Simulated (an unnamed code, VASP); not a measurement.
## Two plane-wave programs on Na

The input INCAR:

```
PREC = Accurate ; ENCUT = 600
EDIFF = 1E-6 ; ISMEAR = 0
SIGMA = 0.1 ; LREAL = F
LASPH = T ; NELM = 100
ALGO = Normal ; ISIF = 3
LWAVE = F ; LCHARG = F
GGA = PE ; IBRION = 2
NSW = 100 ; EDIFFG = -0.01
```

File KPOINTS:

```
Automatic mesh
0
Gamma
  14 14 14
```

The input POSCAR:

```
Na
1.0
    0.0000000000      3.4815402320      3.4815402320
    3.4815402320      0.0000000000      3.4815402320
    3.4815402320      3.4815402320      0.0000000000
Na
2
Direct
    0.5000000000      0.5000000000      0.5000000000
    0.7500000000      0.7500000000      0.7500000000
```

Input for the unnamed code:

```yaml
crystal:
  lattice:
    - [0.0, 3.481540232, 3.481540232]
    - [3.481540232, 0.0, 3.481540232]
    - [3.481540232, 3.481540232, 0.0]
  atoms:
    - { symbol: Na, position: [0.5, 0.5, 0.5] }
    - { symbol: Na, position: [0.75, 0.75, 0.75] }
basis:
  ecutwfc: 420
kpoints:
  mp_grid: { grid: [14, 14, 14] }
hamiltonian:
  xc: pbe
scf:
  occupations: { method: gaussian, width: 0.1 }
output:
  forces: true
  stress: true
  eigenvalues: true
relax:
  adjacent_minimum: "off"
  f_tol: 0.01
  max_steps: 80
  cell: { stress_tol: 0.05 }
```

Alike in both runs: task relaxation of cell and atoms; functional PBE; k mesh 14 × 14 × 14; occupations gaussian, width 0.1 eV; no spin polarisation.

```csv
,VASP,unnamed code
version,VASP 6.6.1,unnamed code
potentials or method,"VASP PAW PBE potentials, release 64 (Na_pv), cutoff 600 eV","scalar-relativistic, plane waves, PAW"
valence electrons in the cell,14,18
```

The unnamed code gave:

* gap on the k mesh at the Fermi level, each at its own relaxed structure (eV): none
* relaxed volume (Å³/atom): 54.52
* relaxed cell length with the largest relative difference (Å): 5.362

Task: Which values does VASP return?

Result: gap on the k mesh at the Fermi level, each at its own relaxed structure (eV): none; relaxed volume (Å³/atom): 54.59; relaxed cell length with the largest relative difference (Å): 5.365.

A gap of «none» marks a metal or a gap that the smearing closes. VASP's potentials hold 14 valence electrons a cell and the unnamed code's 18, so a difference there can come from the potentials and not from the codes.

Noted on VASP's run: the volume moved by over 15 %.
